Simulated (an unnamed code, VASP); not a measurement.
## MgZn3Se3S: VASP beside the unnamed code

```
Mg Zn Se S
1.0
     4.04921    0.00000    0.00000
    -2.02460    3.50672    0.00000
     0.00000    0.00000   13.23592
Mg Zn Se S
1 3 3 1
Cartesian
  2.0246 1.1689 3.1835
  2.0246 1.1689 9.9587
  0.0000 2.3378 0.0566
  0.0000 2.3378 6.6405
  0.0000 2.3378 9.1304
  2.0246 1.1689 12.4508
  2.0246 1.1689 5.7971
  0.0000 2.3378 2.4172
```

Alike in both runs: task single point; functional PBE; k mesh 12 × 12 × 2; occupations gaussian, width 0.02 eV; no spin polarisation.

|  | VASP | unnamed code |
| --- | --- | --- |
| version | VASP 6.6.1 | unnamed code |
| potentials or method | VASP PAW PBE potentials, release 64 (Mg, Zn, Se, S) | scalar-relativistic, plane waves, PAW |
| plane-wave cutoff (eV) | 600 | 420 |
| valence electrons in the cell | 62 | 100 |

|  | VASP | unnamed code | unnamed code less VASP |
| --- | --- | --- | --- |
| gap on the k mesh at the Fermi level (eV) | 1.50 | 1.50 | 0.000 |
| least direct gap on the mesh (eV) | 1.50 | 1.50 | 0.000 |

VASP's potentials hold 62 valence electrons a cell and the unnamed code's 100, so a difference there can come from the potentials and not from the codes.

How long it took:

- unnamed code: 51 s of wall time on 1 thread of an Intel Xeon at 2.7 GHz, started by `dft run input.yaml --threads 1 --pin off --max-ram 2560MiB --backend cpu --events-out ev --progress --plain --runs-dir out`.

Each run was timed once on a shared host, so it is rough. A run may also have computed things that aren't shown. The unnamed code was a development build.
